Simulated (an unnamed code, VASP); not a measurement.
One calculation of TaN, two programs

```xyz
4
Lattice="3.0480 -0.0152 -0.0152 -1.5372 2.6473 -0.0056 -0.0246 -0.0246 4.9180" Properties=species:S:1:pos:R:3 pbc="T T T"
Ta    0.0000    0.0000    0.0000
Ta   -0.0123   -0.0123    2.4590
N    -0.0149    1.7536    1.2207
N     1.5012    0.8538    3.6765
```

Change from the starting cell: equal xy, yz and zx shear strains of -1 %, PAW files.

Alike in both runs: task electric field gradients; functional PBEsol; k mesh 11 × 11 × 6; occupations fermi-dirac, width 0.01 eV; no spin polarisation.

|  | VASP | unnamed code |
| --- | --- | --- |
| version | VASP 6.6.1 | unnamed code |
| potentials or method | VASP PAW PBE potentials, release 64 (Ta_pv, N) | PAW with the unnamed code's default frozen-core files, scalar-relativistic |
| plane-wave cutoff (eV) | 520 | 420 |
| valence electrons in the cell | 32 | 36 |

The unnamed code gave:

- pressure (GPa): 48.5
- traceless stress, the component that is largest in VASP (GPa): 54.01
- rms of the force components (eV/Å): 0.081
- size of Vzz on the site where it differs most (V/Å²): 195.7

**Question.** What did VASP give for the same quantities?

**Answer.** Pressure (GPa): 50.1; traceless stress, the component that is largest in VASP (GPa): 54.55; rms of the force components (eV/Å): 0.082; size of Vzz on the site where it differs most (V/Å²): 172.8.

VASP's potentials were made for PBE, not for PBEsol. Atom by atom the forces differ by 0.001 eV/Å (rms over components). Both programs put the cell under a high pressure, so it lies far from rest at this level. The functional is the same, so the differences come from potentials, cutoffs and numerics. VASP's potentials hold 32 valence electrons a cell and the unnamed code's 36, so a difference there can come from the potentials and not from the codes.

Spin-orbit coupling is off throughout.

Time and hardware:

|  | VASP | unnamed code |
| --- | --- | --- |
| wall time | not given | 24 s |
| run on | 1 core | 1 thread |
| processor | virtual AMD Turin | AMD EPYC 7R43 (Zen 3) |
| launch command | `mpirun -np 1 vasp_std > vasp.out` | `dft run input.yaml --threads 1 --pin off --max-ram 4096MiB --backend cpu --events-out ev --progress --plain --runs-dir out` |

Each run was timed once on a host shared with other jobs, which can slow it. A run may also have computed things that aren't shown. The unnamed code was a development build. These times show the scale of the cost.
